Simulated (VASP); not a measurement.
# OsBrCl in VASP: single point with HSE06

Aim: the single point of OsBrCl with HSE06.

Everything below comes from runs of VASP 6.6.1. Logs are shortened: lines on timing, memory, paths and dates and some standing lists are left out, and cuts for length are marked.

## (1) The cell of the first run

The cell holds a slab with vacuum, 3 atoms: a = 3.541 Å, b = 3.541 Å, c = 30.361 Å, α = 90.00°, β = 90.00°, γ = 120.00°.

## (2) Single point, HSE06

File POSCAR:

```
OsBrCl
1.0
    3.5406919001      0.0000000000      0.0000000000
   -1.7703459501      3.0663291325      0.0000000000
    0.0000000000      0.0000000000     30.3612913624
Os Cl Br
1 1 1
Direct
    0.3333333333      0.6666666667      0.2897904429
    0.6666666667      0.3333333333      0.3504258568
    0.6666666667      0.3333333333      0.2490739376
```

File INCAR.step1:

```
PREC     = Accurate       # precision mode
ENCUT    = 520            # plane-wave cutoff, eV
EDIFF    = 1E-5           # SCF threshold, eV
ISMEAR   = 0              # smearing method
SIGMA    = 0.01           # smearing width, eV
LREAL    = False          # projectors in reciprocal space
LASPH    = True           # aspherical terms in the spheres
NELM     = 80             # most SCF steps
ALGO     = Normal         # electronic algorithm
ISIF     = 2              # what is computed and relaxed
LWAVE    = True           # write WAVECAR
LDIPOL   = True         
IDIPOL   = 3            
DIPOL    = 0.5 0.5 0.296
NBANDS   = 18             # bands
GGA      = PE             # functional
```

File INCAR.step2:

```
PREC     = Accurate       # precision mode
ENCUT    = 520            # plane-wave cutoff, eV
EDIFF    = 1E-6           # SCF threshold, eV
ISMEAR   = 0              # smearing method
SIGMA    = 0.01           # smearing width, eV
LREAL    = False          # projectors in reciprocal space
LASPH    = True           # aspherical terms in the spheres
NELM     = 80             # most SCF steps
ALGO     = Normal         # electronic algorithm
ISIF     = 2              # what is computed and relaxed
LWAVE    = False          # write WAVECAR
LCHARG   = True           # write CHGCAR
LDIPOL   = True         
IDIPOL   = 3            
DIPOL    = 0.5 0.5 0.296
GGA      = PE             # functional
LHFCALC  = True           # exact exchange
HFSCREEN = 0.2079         # screening, 1/A
PRECFOCK = Normal       
LELF     = True           # ELF
LVHAR    = True         
LVACPOTAV= True         
NBANDS   = 18             # bands
ISTART   = 1
```

File KPOINTS:

```
Automatic mesh
0
Gamma
  6 6 1
```

Potentials or basis: VASP PAW PBE potentials, release 64 (Os, Cl, Br).

Command:

```bash
cat potpaw_PBE.64/Os/POTCAR potpaw_PBE.64/Cl/POTCAR potpaw_PBE.64/Br/POTCAR > POTCAR
cp INCAR.step1 INCAR
mpirun -np 1 vasp_std > vasp.out
cp INCAR.step2 INCAR
mpirun -np 1 vasp_std > vasp.out
```

OUTCAR:

```text
PREC = Accurate
   ENCUT = 520
   EDIFF = 1E-6
   ISMEAR = 0
   LREAL = False
   LASPH = True
   NELM = 80
   ISIF = 2
   GGA = PE
   LHFCALC = True
   HFSCREEN = 0.2079
   PRECFOCK = Normal
   ISTART = 1

 ion  position               nearest neighbor table
   1  0.333  0.667  0.290-   3 2.39   3 2.39   3 2.39   2 2.75   2 2.75   2 2.75
   2  0.667  0.333  0.350-   1 2.75   1 2.75   1 2.75
   3  0.667  0.333  0.249-   1 2.39   1 2.39   1 2.39

  LATTYP: Found a hexagonal cell.
 ALAT       =     3.5406919001
 C/A-ratio  =     8.5749599850

  Lattice vectors:

 A1 = (   3.5406919001,   0.0000000000,   0.0000000000)
 A2 = (  -1.7703459501,   3.0663291325,   0.0000000000)
 A3 = (   0.0000000000,   0.0000000000,  30.3612913624)

Analysis of symmetry for initial positions (statically):
=====================================================================
 Subroutine PRICEL returns:
 Original cell was already a primitive cell.

 Routine SETGRP: Setting up the symmetry group for a
 hexagonal supercell.

 Subroutine GETGRP returns: Found  6 space group operations
 (whereof  6 operations were pure point group operations)
 out of a pool of 24 trial point group operations.

The static configuration has the point symmetry C_3v.

Analysis of symmetry for dynamics (positions and initial velocities):
=====================================================================
 Subroutine PRICEL returns:
 Original cell was already a primitive cell.

 Routine SETGRP: Setting up the symmetry group for a
 hexagonal supercell.

 Subroutine GETGRP returns: Found  6 space group operations
 (whereof  6 operations were pure point group operations)
 out of a pool of 24 trial point group operations.

The dynamic configuration has the point symmetry C_3v.

 Subroutine INISYM returns: Found  6 space group operations
 (whereof  6 operations are pure point group operations),
 and found     1 'primitive' translations

----------------------------------------------------------------------------------------

                                     Primitive cell

  volume of cell :     329.6303

  direct lattice vectors                    reciprocal lattice vectors
     3.540691900  0.000000000  0.000000000     0.282430674  0.163061426  0.000000000
    -1.770345950  3.066329132  0.000000000     0.000000000  0.326122851  0.000000000
     0.000000000  0.000000000 30.361291362     0.000000000  0.000000000  0.032936675

  length of vectors
     3.540691900  3.540691900 30.361291362     0.326122851  0.326122851  0.032936675

  position of ions in fractional coordinates (direct lattice)
     0.333333333  0.666666667  0.289790443
     0.666666667  0.333333333  0.350425857
     0.666666667  0.333333333  0.249073938

  ion indices of the primitive-cell ions
   primitive index   ion index
                 1           1
                 2           2
                 3           3

----------------------------------------------------------------------------------------

 KPOINTS: Automatic mesh

Automatic generation of k-mesh.
 Grid dimensions read from file:
 generate k-points for:    6    6    1

 Generating k-lattice:

  Cartesian coordinates                     Fractional coordinates (reciprocal lattice)
     0.047071779  0.027176904  0.000000000     0.166666667  0.000000000  0.000000000
     0.000000000  0.054353809  0.000000000     0.000000000  0.166666667  0.000000000
     0.000000000  0.000000000  0.032936675     0.000000000  0.000000000  1.000000000

  Length of vectors
     0.054353809  0.054353809  0.032936675

  Shift w.r.t. Gamma in fractional coordinates (k-lattice)
     0.000000000  0.000000000  0.000000000

 Subroutine IBZKPT returns following result:
 ===========================================

 Found      7 irreducible k-points:

 Following reciprocal coordinates:
            Coordinates               Weight
  0.000000  0.000000  0.000000      1.000000
  0.166667 -0.000000  0.000000      6.000000
  0.333333  0.000000  0.000000      6.000000
  0.500000  0.000000  0.000000      3.000000
  0.166667  0.166667  0.000000      6.000000
  0.333333  0.166667  0.000000     12.000000
  0.333333  0.333333  0.000000      2.000000
   k-points           NKPTS =      7   k-points in BZ     NKDIM =     36   number of bands    NBANDS=     18
   number of dos      NEDOS =    301   number of ions     NIONS =      3
   total plane-waves  NPLWV = 188160
   dimension x,y,z NGX =    28 NGY =   28 NGZ =  240
   dimension x,y,z NGXF=    56 NGYF=   56 NGZF=  480
   ions per type =               1   1   1
   NGX,Y,Z   is equivalent  to a cutoff of  13.15, 13.15, 13.14 a.u.
   NGXF,Y,Z  is equivalent  to a cutoff of  26.29, 26.29, 26.28 a.u.
 SYSTEM =  unknown system
   PREC   = accura    normal or accurate (medium, high low for compatibility)
   ISTART =      1    job   : 0-new  1-cont  2-samecut
   ICHARG =      0    charge: 1-file 2-atom 10-const
   ISPIN  =      1    spin polarized calculation?
   LNONCOLLINEAR =      F non collinear calculations
   LSORBIT =      F    spin-orbit coupling
   LASPH  =      T    aspherical Exc in radial PAW
   ENCUT  =  520.0 eV  38.22 Ry    6.18 a.u.   6.58  6.58 56.45*2*pi/ulx,y,z
   NELM   =     80;   NELMIN=  2; NELMDL=  0     # of ELM steps
   EDIFF  = 0.1E-05   stopping-criterion for ELM
   LREAL  =      F    real-space projection
   EDIFFG = 0.1E-04   stopping-criterion for IOM
   NSW    =      0    number of steps for IOM
   IBRION =     -1    ionic relax: 0-MD 1-quasi-New 2-CG
   NFREE  =      0    steps in history (QN), initial steepest desc. (CG)
   ISIF   =      2    stress and relaxation
   ISYM   =      3    0-nonsym 1-usesym 2-fastsym
   POTIM  = 0.5000    time-step for ionic-motion
   TEBEG  =    0.0;   TEEND  =   0.0 temperature during run
   PSTRESS=    0.0 pullay stress
   NELECT =      22.0000    total number of electrons
   NUPDOWN=      -1.0000    fix difference up-down
   EMIN   =  10.00;   EMAX   =-10.00  energy-range for DOS
   EFERMI =   0.00;   METHOD = LEGACY
   ISMEAR =     0;   SIGMA  =   0.01  broadening in eV -4-tet -1-fermi 0-gaus
   EFERMI_NEDOS =   21; number of points for ismear=-14 and -15
   IALGO  =     38    algorithm
   IMIX   =      1    mixing-type and parameters
     AMIX     =   0.40;   BMIX     =  1.00
     AMIX_MAG =   1.60;   BMIX_MAG =  1.00
  volume/ion in A,a.u.               =     109.88       741.49
  Fermi-wavevector in a.u.,A,eV,Ry     =   0.664059  1.254890  5.999821  0.440974
  Thomas-Fermi vector in A             =   1.737630
   LORBIT       =      0    0 simple, 1 ext, 2 COOP (PROOUT), +10 PAW based schemes
   GGA     = PE    functional components
   LHFCALC =     T    Hartree Fock is set to
   PRECFOCK=normal    Normal, Fast or Accurate (Low or Medium for compatibility)
   ENCUT4O =  -1.0   cutoff for four orbital integrals eV
   NKREDX  =     1    reduce k-point grid by
   NKREDY  =     1    reduce k-point grid by
   NKREDZ  =     1    reduce k-point grid by
   AEXX    =    0.2500 exact exchange contribution
   HFSCREEN=    0.2079 screening length (either q_TF or 0.3 A-1)
   HFSCREENC=   0.2079 screening length for correlation (either q_TF or 0.3 A-1)
   ENCUTFOCK=  -1.0 apply spherical cutoff to Coloumb kernel
   IVDW    =     0    specifies the selected vdW correction
   LEPSILON=     F    determine dielectric tensor
   LRPA    =     F    only Hartree local field effects (RPA)
 non-spin polarized calculation
 Gauss-broadening in eV      SIGMA  =   0.01
  energy-cutoff  :      520.00
  volume of cell :      329.63
 maximum number of plane-waves:      9017
 NGX is ok and might be reduce to    28
  NGX = 20; NGY = 20; NGZ =180

 number of electron      22.0000001 magnetization

 dipolmoment           0.000000      0.000000      0.169063 electrons x Angstroem

 Free energy of the ion-electron system (eV)
  ---------------------------------------------------
  ext. energy  EPLUGINS =         0.00000000
  ---------------------------------------------------
  free energy    TOTEN  =       -15.86985301 eV

  energy without entropy =      -15.86985301  energy(sigma->0) =      -15.86985301

 E-fermi :  -3.2789     XC(G=0):  -1.8986

 val. band max:       -3.3672377013   @ k =   0.3333   0.3333   0.0000
 cond. band min:      -1.9556720172   @ k =   0.5000   0.0000   0.0000
 fundamental gap:      1.4115656841
 Fermi energy:        -3.2789499223

 k-point     1 :       0.0000    0.0000    0.0000
  band No.  band energies     occupation
      1     -23.3290      2.00000
      2     -20.3952      2.00000
      3     -11.5884      2.00000
      4      -9.9039      2.00000
      5      -9.9039      2.00000
      6      -7.2358      2.00000
[... 10 lines left out ...]
     17       1.6685      0.00000
     18       2.5632      0.00000

 k-point     2 :       0.1667   -0.0000    0.0000
  band No.  band energies     occupation
      1     -23.1565      2.00000
      2     -20.2871      2.00000
      3     -11.2826      2.00000
      4     -10.5734      2.00000
      5      -9.8826      2.00000
      6      -7.5396      2.00000
[... 10 lines left out ...]
     17       2.1225      0.00000
     18       3.2011      0.00000

 k-point     3 :       0.3333    0.0000    0.0000
  band No.  band energies     occupation
      1     -22.7927      2.00000
      2     -20.0508      2.00000
      3     -11.7381      2.00000
      4     -10.5588      2.00000
      5      -9.9376      2.00000
      6      -8.4508      2.00000
[... 10 lines left out ...]
     17       3.0896      0.00000
     18       3.7296      0.00000

 k-point     4 :       0.5000    0.0000    0.0000
  band No.  band energies     occupation
      1     -22.6000      2.00000
      2     -19.9204      2.00000
      3     -12.2086      2.00000
      4     -10.2874      2.00000
      5     -10.0063      2.00000
      6      -8.9167      2.00000
[... 10 lines left out ...]
     17       4.3218      0.00000
     18       4.6353      0.00000

 k-point     5 :       0.1667    0.1667    0.0000
  band No.  band energies     occupation
      1     -22.8869      2.00000
      2     -20.1128      2.00000
      3     -11.3221      2.00000
      4     -10.7873      2.00000
      5     -10.0730      2.00000
      6      -8.0506      2.00000
[... 10 lines left out ...]
     17       2.8674      0.00000
     18       3.7693      0.00000

 k-point     6 :       0.3333    0.1667    0.0000
  band No.  band energies     occupation
      1     -22.6032      2.00000
      2     -19.9211      2.00000
      3     -11.8778      2.00000
      4     -10.5090      2.00000
      5     -10.2509      2.00000
      6      -8.5388      2.00000
[... 10 lines left out ...]
     17       4.0937      0.00000
     18       4.3919      0.00000

 k-point     7 :       0.3333    0.3333    0.0000
  band No.  band energies     occupation
      1     -22.5081      2.00000
      2     -19.8534      2.00000
      3     -11.4935      2.00000
      4     -11.2026      2.00000
      5     -10.1376      2.00000
      6      -8.3109      2.00000
[... 10 lines left out ...]
     17       4.9440      0.00000
     18       5.5096      0.00000

------------------------ aborting loop because EDIFF is reached ----------------------------------------

  FORCE on cell =-STRESS in cart. coord.  units (eV):
  Direction    XX          YY          ZZ          XY          YZ          ZX
  --------------------------------------------------------------------------------------
  -------------------------------------------------------------------------------------
  Total       -0.0064700     -0.0064700     -0.1948327      0.0000000      0.0000000      0.0000000
  in kB       -0.0314475     -0.0314475     -0.9469899      0.0000000      0.0000000      0.0000000
  external PRESSURE =      -0.3366283 kB  Pullay stress =       0.0000000 kB

 VOLUME and BASIS-vectors are now :
 -----------------------------------------------------------------------------
  energy-cutoff  :      520.00
  volume of cell :      329.63
      direct lattice vectors                 reciprocal lattice vectors
     3.540691900  0.000000000  0.000000000     0.282430674  0.163061426  0.000000000
    -1.770345950  3.066329132  0.000000000     0.000000000  0.326122851  0.000000000
     0.000000000  0.000000000 30.361291362     0.000000000  0.000000000  0.032936675

 POSITION                                       TOTAL-FORCE (eV/Angst)
 -----------------------------------------------------------------------------------
     -0.00000      2.04422      8.79841         0.000000      0.000000      0.471256
      1.77035      1.02211     10.63938        -0.000000      0.000000     -0.240507
      1.77035      1.02211      7.56221         0.000000     -0.000000     -0.230748
 -----------------------------------------------------------------------------------
    total drift:                               -0.000000      0.000000      0.000420

  FREE ENERGIE OF THE ION-ELECTRON SYSTEM (eV)
  ---------------------------------------------------
  free  energy   TOTEN  =       -15.8698530077 eV

  energy  without entropy=      -15.8698530077  energy(sigma->0) =      -15.86985301

 vacuum level on the upper side and lower side of the slab         3.243         0.422
```

Run time: 41 min. Hardware: 1 thread of AMD EPYC, shared host; peak memory 0.61 GiB.

What came out:

- Free energy: -15.8699 eV
- Largest force: 0.471 eV/Å
- Band gap on the k mesh: 1.41 eV (least direct gap 1.83 eV)

Forces on the atoms (eV/Å):
```
Os   0.000  0.000  0.471
Cl   0.000  0.000 -0.241
Br   0.000  0.000 -0.231
```

Caveat: the PAW data sets were made with another functional, which shifts forces and pressure a little; spin-orbit coupling is left out, which moves the levels of the heavy elements.
